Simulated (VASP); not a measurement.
Here is a VASP 6.6.1 calculation.

POSCAR

```
AcS
1.0
    3.7093267189      0.0000000000      0.0000000000
    0.0000000000      3.7093267189      0.0000000000
    0.0000000000      0.0000000000      3.7093267189
Ac S
1 1
Direct
    0.0000000000      0.0000000000      0.0000000000
    0.5000000000      0.5000000000      0.5000000000
```

Contents of INCAR.step1:

```
ALGO = Normal ; EDIFF = 1E-4
ENCUT = 520 ; GGA = PE
ISMEAR = 0 ; LASPH = T
LCHARG = F ; LREAL = F
LWAVE = T ; NBANDS = 16
NELM = 100 ; PREC = Accurate
SIGMA = 0.05
```

INCAR.step2

```
ALGO = Normal ; EDIFF = 1E-7
ENCUT = 520 ; ISIF = 2
ISMEAR = 0 ; ISTART = 1
LASPH = T ; LCHARG = F
LMIXTAU = T ; LREAL = F
LWAVE = F ; METAGGA = R2SCAN
NBANDS = 16 ; NELM = 100
PREC = Accurate ; SIGMA = 0.05
```

KPOINTS

```
k-points
0
Gamma
  10 10 10
```

Potentials or basis: VASP PAW PBE potentials, release 64 (Ac, S).

Run with:

```sh
$ cat potpaw_PBE.64/Ac/POTCAR potpaw_PBE.64/S/POTCAR > POTCAR
$ cp INCAR.step1 INCAR
$ mpirun -np 1 vasp_std > vasp.out
$ cp INCAR.step2 INCAR
$ mpirun -np 1 vasp_std > vasp.out
```

Task: Estimate the pressure.

Result: 0.4 GPa.

Task: Estimate the band gap on the k mesh.

Result: Zero (an odd number of electrons rules out a gap without spin polarisation).

Caveat: the PAW data sets were made with another functional, which shifts forces and pressure a little; spin-orbit coupling is left out, which moves the levels of the heavy elements; an odd number of electrons without spin polarisation forces a metal; a magnetic or distorted state may lie lower.

Cost: the r2SCAN single point behind this (2 atoms in its input) needed 1.7 min (wall time) on one MPI rank of Intel Xeon Platinum 8488C (Sapphire Rapids). The host was shared with other jobs, which can slow a run.
